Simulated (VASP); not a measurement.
# Be3H2 (P321) in VASP: notebook

The runs below take Be3H2 through single point, relaxation of cell and atoms, with PBE.

All numbers are computed with VASP 6.6.1; they aren't measurements. Logs are shortened: lines on timing, memory, paths and dates and some standing lists are left out, and cuts for length are marked.

### Step 1. The cell of the first run

It takes space group P321 (No. 150, trigonal). Conventional cell: a = 2.904 Å, b = 2.904 Å, c = 4.526 Å, α = 90.00°, β = 90.00°, γ = 120.00°. Be (site symmetry 2) has 2 Be at 1.26 Å and 2 H at 1.58 Å within 1.7 Å. H (site symmetry 3) has 6 Be at 1.58 to 2.15 Å within 2.2 Å.

The cell was generated, and may not be a known phase.

### Step 2. Single point, PBE

File INCAR:

```
SYSTEM = Be3H2
PREC = Accurate ; ENCUT = 600
EDIFF = 1E-6 ; ISMEAR = 0
SIGMA = 0.1 ; LREAL = .FALSE.
LASPH = .TRUE. ; NELM = 120
ALGO = Normal ; ISIF = 2
LWAVE = .FALSE. ; LCHARG = .FALSE.
GGA = PE ; NBANDS = 12
GGA_COMPAT = .FALSE.
```

File KPOINTS:

```
regular mesh
0
G
  6 6 4
  0 0 0
```

File POSCAR:

```
Be3H2
1.0
    2.9041847000      0.0000000000      0.0000000000
   -1.4520923500      2.5150977300      0.0000000000
    0.0000000000      0.0000000000      4.5260022200
Be H
3 2
Direct
    0.2499999900      0.2499999900      0.0000000000
    0.7500000100      0.0000000000      0.0000000000
    0.0000000000      0.7500000100      0.0000000000
    0.3333333300      0.6666666700      0.2500000000
    0.6666666700      0.3333333300      0.7500000000
```

Potentials or basis: VASP PAW PBE potentials, release 64 (Be, H).

Started as:

```bash
> cat potpaw_PBE.64/Be/POTCAR potpaw_PBE.64/H/POTCAR > POTCAR
> mpirun -np 1 vasp_std > vasp.out
```

OUTCAR:

```text
SYSTEM = Be3H2
   PREC = Accurate
   ENCUT = 600
   EDIFF = 1E-6
   ISMEAR = 0
   LREAL = .FALSE.
   LASPH = .TRUE.
   NELM = 120
   ISIF = 2
   GGA = PE

 ion  position               nearest neighbor table
   1  0.250  0.250  0.000-   2 1.26   3 1.26   5 1.58   4 1.58   2 1.92   3 1.92   3 1.92   2 1.92

   2  0.750  0.000  0.000-   1 1.26   3 1.26   5 1.58   4 1.58   1 1.92   3 1.92   3 1.92   1 1.92

   3  0.000  0.750  0.000-   2 1.26   1 1.26   4 1.58   5 1.58   2 1.92   1 1.92   1 1.92   2 1.92

   4  0.333  0.667  0.250-   3 1.58   2 1.58   1 1.58
   5  0.667  0.333  0.750-   2 1.58   3 1.58   1 1.58

  LATTYP: Found a hexagonal cell.
 ALAT       =     2.9041847000
 C/A-ratio  =     1.5584415895

  Lattice vectors:

 A1 = (   2.9041847000,   0.0000000000,   0.0000000000)
 A2 = (  -1.4520923500,   2.5150977300,   0.0000000000)
 A3 = (   0.0000000000,   0.0000000000,   4.5260022200)

Analysis of symmetry for initial positions (statically):
=====================================================================
 Subroutine PRICEL returns:
 Original cell was already a primitive cell.

 Routine SETGRP: Setting up the symmetry group for a
 hexagonal supercell.

 Subroutine GETGRP returns: Found  6 space group operations
 (whereof  6 operations were pure point group operations)
 out of a pool of 24 trial point group operations.

The static configuration has the point symmetry D_3 .

Analysis of symmetry for dynamics (positions and initial velocities):
=====================================================================
 Subroutine PRICEL returns:
 Original cell was already a primitive cell.

 Routine SETGRP: Setting up the symmetry group for a
 hexagonal supercell.

 Subroutine GETGRP returns: Found  6 space group operations
 (whereof  6 operations were pure point group operations)
 out of a pool of 24 trial point group operations.

The dynamic configuration has the point symmetry D_3 .

 Subroutine INISYM returns: Found  6 space group operations
 (whereof  6 operations are pure point group operations),
 and found     1 'primitive' translations

----------------------------------------------------------------------------------------

                                     Primitive cell

  volume of cell :      33.0593

  direct lattice vectors                    reciprocal lattice vectors
     2.904184700  0.000000000  0.000000000     0.344330717  0.198799432  0.000000000
    -1.452092350  2.515097730  0.000000000     0.000000000  0.397598864  0.000000000
     0.000000000  0.000000000  4.526002220     0.000000000  0.000000000  0.220945539

  length of vectors
     2.904184700  2.904184702  4.526002220     0.397598864  0.397598864  0.220945539

  position of ions in fractional coordinates (direct lattice)
     0.249999990  0.249999990  0.000000000
     0.750000010  0.000000000  0.000000000
     0.000000000  0.750000010  0.000000000
     0.333333330  0.666666670  0.250000000
     0.666666670  0.333333330  0.750000000

  ion indices of the primitive-cell ions
   primitive index   ion index
                 1           1
                 2           2
                 3           3
                 4           4
                 5           5

----------------------------------------------------------------------------------------

 KPOINTS: regular mesh

Automatic generation of k-mesh.
 Grid dimensions read from file:
 generate k-points for:    6    6    4

 Generating k-lattice:

  Cartesian coordinates                     Fractional coordinates (reciprocal lattice)
     0.057388453  0.033133239  0.000000000     0.166666667  0.000000000  0.000000000
     0.000000000  0.066266477  0.000000000     0.000000000  0.166666667  0.000000000
     0.000000000  0.000000000  0.055236385     0.000000000  0.000000000  0.250000000

  Length of vectors
     0.066266477  0.066266477  0.055236385

  Shift w.r.t. Gamma in fractional coordinates (k-lattice)
     0.000000000  0.000000000  0.000000000

 Subroutine IBZKPT returns following result:
 ===========================================

 Found     24 irreducible k-points:

 Following reciprocal coordinates:
            Coordinates               Weight
  0.000000  0.000000  0.000000      1.000000
  0.166667  0.000000  0.000000      6.000000
  0.333333  0.000000  0.000000      6.000000
  0.500000  0.000000  0.000000      3.000000
  0.166667  0.166667  0.000000      6.000000
  0.333333  0.166667  0.000000     12.000000
[... 16 lines left out ...]
  0.333333  0.166667  0.500000     12.000000
  0.333333  0.333333  0.500000      2.000000
   k-points           NKPTS =     24   k-points in BZ     NKDIM =     24   number of bands    NBANDS=     12
   number of dos      NEDOS =    301   number of ions     NIONS =      5
   total plane-waves  NPLWV =  20736
   dimension x,y,z NGX =    24 NGY =   24 NGZ =   36
   dimension x,y,z NGXF=    48 NGYF=   48 NGZF=   72
   ions per type =               3   2
   NGX,Y,Z   is equivalent  to a cutoff of  13.74, 13.74, 13.22 a.u.
   NGXF,Y,Z  is equivalent  to a cutoff of  27.48, 27.48, 26.45 a.u.
 SYSTEM =  Be3H2
   PREC   = accura    normal or accurate (medium, high low for compatibility)
   ISTART =      0    job   : 0-new  1-cont  2-samecut
   ICHARG =      2    charge: 1-file 2-atom 10-const
   ISPIN  =      1    spin polarized calculation?
   LNONCOLLINEAR =      F non collinear calculations
   LSORBIT =      F    spin-orbit coupling
   LASPH  =      T    aspherical Exc in radial PAW
   ENCUT  =  600.0 eV  44.10 Ry    6.64 a.u.   5.80  5.80  9.04*2*pi/ulx,y,z
   NELM   =    120;   NELMIN=  2; NELMDL= -5     # of ELM steps
   EDIFF  = 0.1E-05   stopping-criterion for ELM
   LREAL  =      F    real-space projection
   EDIFFG = 0.1E-04   stopping-criterion for IOM
   NSW    =      0    number of steps for IOM
   IBRION =     -1    ionic relax: 0-MD 1-quasi-New 2-CG
   NFREE  =      0    steps in history (QN), initial steepest desc. (CG)
   ISIF   =      2    stress and relaxation
   ISYM   =      2    0-nonsym 1-usesym 2-fastsym
   POTIM  = 0.5000    time-step for ionic-motion
   TEBEG  =    0.0;   TEEND  =   0.0 temperature during run
   PSTRESS=    0.0 pullay stress
   NELECT =       8.0000    total number of electrons
   NUPDOWN=      -1.0000    fix difference up-down
   EMIN   =  10.00;   EMAX   =-10.00  energy-range for DOS
   EFERMI =   0.00;   METHOD = LEGACY
   ISMEAR =     0;   SIGMA  =   0.10  broadening in eV -4-tet -1-fermi 0-gaus
   EFERMI_NEDOS =   21; number of points for ismear=-14 and -15
   IALGO  =     38    algorithm
   IMIX   =      4    mixing-type and parameters
     AMIX     =   0.40;   BMIX     =  1.00
     AMIX_MAG =   1.60;   BMIX_MAG =  1.00
  volume/ion in A,a.u.               =       6.61        44.62
  Fermi-wavevector in a.u.,A,eV,Ry     =   1.020172  1.927846 14.160285  1.040752
  Thomas-Fermi vector in A             =   2.153727
   LORBIT       =      0    0 simple, 1 ext, 2 COOP (PROOUT), +10 PAW based schemes
   GGA     = PE    functional components
   LHFCALC =     F    Hartree Fock is set to
   AEXX    =    0.0000 exact exchange contribution
   IVDW    =     0    specifies the selected vdW correction
   LEPSILON=     F    determine dielectric tensor
   LRPA    =     F    only Hartree local field effects (RPA)
 non-spin polarized calculation
 Gauss-broadening in eV      SIGMA  =   0.10
  energy-cutoff  :      600.00
  volume of cell :       33.06
 maximum number of plane-waves:      1120
 NGX is ok and might be reduce to    24
   NGX = 11   NGY = 11   NGZ = 19

 number of electron       8.0000000 magnetization

 Free energy of the ion-electron system (eV)
  ---------------------------------------------------
  ext. energy  EPLUGINS =         0.00000000
  ---------------------------------------------------
  free energy    TOTEN  =        -0.52894734 eV

  energy without entropy =       -0.51752523  energy(sigma->0) =       -0.52323629

 E-fermi :   3.5758     XC(G=0):  -9.1702

 val. band max:        3.5752997370   @ k =   0.0000   0.0000   0.2500
 cond. band min:       3.6279901687   @ k =   0.0000   0.0000   0.5000
 fundamental gap:      0.0526904317
 Fermi energy:         3.5758317542

 k-point     1 :       0.0000    0.0000    0.0000
  band No.  band energies     occupation
      1      -7.4942      2.00000
      2      -4.4152      2.00000
      3       3.4605      1.89705
      4       4.8637      0.00000
      5       6.4818      0.00000
      6       6.4818      0.00000
      7       8.4532      0.00000
      8      15.0012      0.00000
      9      15.2467      0.00000
     10      18.6763      0.00000
     11      18.6763      0.00000
     12      19.2816      0.00000

 k-point     2 :       0.1667    0.0000    0.0000
  band No.  band energies     occupation
      1      -7.1114      2.00000
      2      -3.9113      2.00000
      3       2.2591      2.00000
      4       3.6663      0.20054
      5       5.1268      0.00000
      6       8.2066      0.00000
      7      10.2391      0.00000
      8      12.6969      0.00000
      9      14.5744      0.00000
     10      17.0183      0.00000
     11      18.3302      0.00000
     12      18.6776      0.00000

 k-point     3 :       0.3333    0.0000    0.0000
  band No.  band energies     occupation
      1      -6.0476      2.00000
      2      -2.8828      2.00000
      3       0.5590      2.00000
      4       1.7281      2.00000
      5       5.3351      0.00000
      6       7.3043      0.00000
      7      10.4689      0.00000
      8      11.1519      0.00000
      9      14.5133      0.00000
     10      15.5420      0.00000
     11      16.4835      0.00000
     12      19.1483      0.00000
[... 286 lines left out ...]
 k-point    23 :       0.3333    0.1667    0.5000
  band No.  band energies     occupation
      1      -4.8965      2.00000
      2      -3.0886      2.00000
      3       0.3309      2.00000
      4       1.0146      2.00000
      5       3.5746      1.01435
      6       6.6572      0.00000
      7      11.8106      0.00000
      8      13.5123      0.00000
      9      13.6154      0.00000
     10      14.8022      0.00000
     11      17.4160      0.00000
     12      18.7378      0.00000

 k-point    24 :       0.3333    0.3333    0.5000
  band No.  band energies     occupation
      1      -3.7947      2.00000
      2      -3.7947      2.00000
      3       0.0791      2.00000
      4       2.9635      2.00000
      5       2.9635      2.00000
      6       3.2147      2.00000
      7      12.6645      0.00000
      8      14.0062      0.00000
      9      14.0062      0.00000
     10      16.1676      0.00000
     11      17.1432      0.00000
     12      17.1432      0.00000

------------------------ aborting loop because EDIFF is reached ----------------------------------------

  FORCE on cell =-STRESS in cart. coord.  units (eV):
  Direction    XX          YY          ZZ          XY          YZ          ZX
  --------------------------------------------------------------------------------------
  -------------------------------------------------------------------------------------
  Total       39.9232395     39.9232396     -3.3088971     -0.0000000      0.0000000      0.0000000
  in kB     1934.8285895   1934.8285934   -160.3614550     -0.0000000      0.0000000      0.0000000
  external PRESSURE =    1236.4319093 kB  Pullay stress =       0.0000000 kB

 VOLUME and BASIS-vectors are now :
 -----------------------------------------------------------------------------
  energy-cutoff  :      600.00
  volume of cell :       33.06
      direct lattice vectors                 reciprocal lattice vectors
     2.904184700  0.000000000  0.000000000     0.344330717  0.198799432  0.000000000
    -1.452092350  2.515097730  0.000000000     0.000000000  0.397598864  0.000000000
     0.000000000  0.000000000  4.526002220     0.000000000  0.000000000  0.220945539

 POSITION                                       TOTAL-FORCE (eV/Angst)
 -----------------------------------------------------------------------------------
      0.36302      0.62877      0.00000        15.873155     27.493112      0.000000
      2.17814      0.00000      0.00000       -31.746311      0.000000      0.000000
     -1.08907      1.88632      0.00000        15.873155    -27.493112      0.000000
     -0.00000      1.67673      1.13150        -0.000000      0.000000     -1.293933
      1.45209      0.83837      3.39450         0.000000      0.000000      1.293933
 -----------------------------------------------------------------------------------
    total drift:                                0.000000     -0.000000     -0.000000

  FREE ENERGIE OF THE ION-ELECTRON SYSTEM (eV)
  ---------------------------------------------------
  free  energy   TOTEN  =        -0.5289473416 eV

  energy  without entropy=       -0.5175252304  energy(sigma->0) =       -0.52323629
```

Run time: 8.9 s. Hardware: 1 thread of Intel Xeon Platinum 8259CL at 2.50GHz (Skylake/Cascade Lake), shared host; peak memory 0.15 GiB.

What came out:

```yaml
Free_energy: -0.5289 eV
Pressure: 123.6 GPa
Largest_force: 31.746 eV/Å
Band_gap_on_the_k_mesh: zero (bands 4 and 5 overlap by 4.38 eV)
```

Forces in eV/Å, atoms in the order of the input:
```
Be   15.873  27.493   0.000
Be  -31.746   0.000   0.000
Be   15.873 -27.493   0.000
H     0.000   0.000  -1.294
H     0.000   0.000   1.294
```

Stress tensor (GPa, compression positive):
```
193.48   0.00   0.00
  0.00 193.48   0.00
  0.00   0.00 -16.04
```

Levels at points of the mesh, in eV from the Fermi level:
```
           k point  band 2  band 3  band 4  band 5  band 6  band 7
(0.00, 0.00, 0.00)   -7.99   -0.12    1.29    2.91    2.91    4.88
(0.50, 0.00, 0.00)   -6.73   -2.99   -1.49   -0.76    3.87    6.43
(0.00, 0.00, 0.50)   -8.93    0.05    2.93    2.93    4.72    5.33
(0.50, 0.00, 0.50)   -6.70   -3.11   -2.25   -1.45    5.23    7.62
```

Caveat: the k points lie up to 0.42 Å⁻¹ apart, too coarse for converged energies and pressures of a metal; atoms lie so close that the PAW spheres overlap strongly, which falsifies energies and pressures; forces of over 1 eV/Å act on the atoms, so gaps and moduli don't describe the material at rest.

(Continued in part 2 of 3.)

The gap in the log of VASP goes by the Fermi energy; the results here count the filled bands.